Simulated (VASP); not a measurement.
SiC: single point with PBE+D3(BJ)

System: SiC, a slab with vacuum.

```xyz
2
Lattice="3.0160 0.0000 0.0000 -1.5080 2.6119 0.0000 0.0000 0.0000 28.0000" Properties=species:S:1:pos:R:3 pbc="T T T"
C     0.0000    1.7413   14.5000
Si    1.5080    0.8706   13.5000
```

```json
{
  "Program": "VASP 6.6.1",
  "Task": "single point",
  "Functional": "PBE",
  "Dispersion": "D3(BJ)",
  "Potentials or basis": "VASP PAW PBE potentials, release 64 (C, Si)",
  "Cutoff": "520 eV",
  "k mesh": "9 × 9 × 1",
  "Occupations": "gaussian, width 0.02 eV",
  "Spin": "no spin polarisation",
  "Dipole correction": "yes",
  "Further INCAR settings": "ALGO = Normal; EDIFF = 1e-06; NBANDS = 11; NELMDL = -8"
}
```

```
Largest force              : 5.521 eV/Å
Band gap on the k mesh     : zero (bands 4 and 5 overlap by 0.93 eV)
Dispersion energy per atom : -0.125 eV
```

Forces in eV/Å, atoms in the order of the input:
```
C    0.000  0.000 -5.521
Si   0.000  0.000  5.521
```

Levels at points of the mesh, in eV from the Fermi level:
```csv
k point,band 1,band 2,band 3,band 4,band 5,band 6,band 7,band 8,band 9
"(0.00, 0.00, 0.00)",-13.38,-5.63,-0.15,0.76,0.76,3.42,3.99,4.92,5.60
```

Wall time 36 s on 1 thread of Intel(R) Xeon(R) Platinum 8559C (Emerald Rapids), with other jobs on the host, peak memory 0.33 GiB.
